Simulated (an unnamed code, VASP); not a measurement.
# Two plane-wave programs on N

INCAR

```
SYSTEM = N
ALGO     = Normal         ! electronic algorithm
DIPOL    = 0.5 0.5 0.690
EDIFF    = 1E-6           ! SCF threshold, eV
ENCUT    = 520            ! plane-wave cutoff, eV
GGA      = PE             ! functional
GGA_COMPAT= .FALSE.      
IDIPOL   = 3            
ISIF     = 2              ! what is computed and relaxed
ISMEAR   = 0              ! smearing method
IVDW     = 12             ! dispersion correction
LASPH    = .TRUE.         ! aspherical terms in the spheres
LCHARG   = .FALSE.        ! write CHGCAR
LDIPOL   = .TRUE.       
LREAL    = .FALSE.        ! projectors in reciprocal space
LWAVE    = .FALSE.        ! write WAVECAR
NBANDS   = 12             ! bands
NELM     = 120            ! most SCF steps
NELMDL   = -8           
PREC     = Accurate       ! precision mode
SIGMA    = 0.1            ! smearing width, eV
```

KPOINTS

```
k-points
0
G
  4 4 1
  0 0 0
```

The input POSCAR:

```
N
1.0
    6.2011598397      0.0000000000      0.0000000000
   -3.1005799199      5.3703619541      0.0000000000
    0.0000000000      0.0000000000     24.7346322587
N
2
Direct
    0.0805208381      0.6573503490      0.6923747985
    0.1831667207      0.8614471324      0.6876941393
```

Input for the unnamed code:

```yaml
crystal:
  lattice:
    - [6.2011598397, 0.0, 0.0]
    - [-3.1005799199, 5.3703619541, 0.0]
    - [0.0, 0.0, 24.7346322587]
  atoms:
    - { symbol: "N", position: [0.0805208381, 0.657350349, 0.6923747985] }
    - { symbol: "N", position: [0.1831667207, 0.8614471324, 0.6876941393] }
basis:
  ecutwfc: 420
kpoints:
  mp_grid: { grid: [4, 4, 1] }
hamiltonian:
  xc: pbe
  dispersion: d3bj
scf:
  occupations: { method: gaussian, width: 0.1 }
output:
  forces: true
  eigenvalues: true
  write_density: true
  volumetric_format: npy
efield:
  axis: 3
  dipole_correction: true
  ramp_width: 0.04
```

Alike in both runs: task single point; functional PBE; dispersion D3(BJ); k mesh 4 × 4 × 1; occupations gaussian, width 0.1 eV; no spin polarisation.

```csv
,VASP,unnamed code
version,VASP 6.6.1,unnamed code
potentials or method,"VASP PAW PBE potentials, release 64 (N)","scalar-relativistic, plane waves, PAW"
plane-wave cutoff (eV),520,420
valence electrons in the cell,10,10
```

|  | VASP | unnamed code | unnamed code less VASP |
| --- | --- | --- | --- |
| gap on the k mesh at the Fermi level (eV) | 8.15 | 8.19 | +0.042 |
| rms of the force components (eV/Å) | 1.003 | 0.000 | -1.0031 |

Atom by atom the forces differ by 1.003 eV/Å (rms over components). One of these differences is far larger than is usual between the two programs; its cause wasn't traced.

Noted on VASP's run: the standard files for N, O and F lose accuracy on very short bonds.

Run times:

- unnamed code: 0.93 s of wall time on 4 threads of an AMD EPYC 9R45 (Zen 5), started by `dft run input.yaml --threads 4 --pin off --max-ram 12288MiB --backend cpu --events-out ev --progress --plain --runs-dir out`.

Each time is that of a single run on a shared host, so it is rough. A run may also have computed things that aren't shown. The unnamed code was a development build. These times show the scale of the cost.
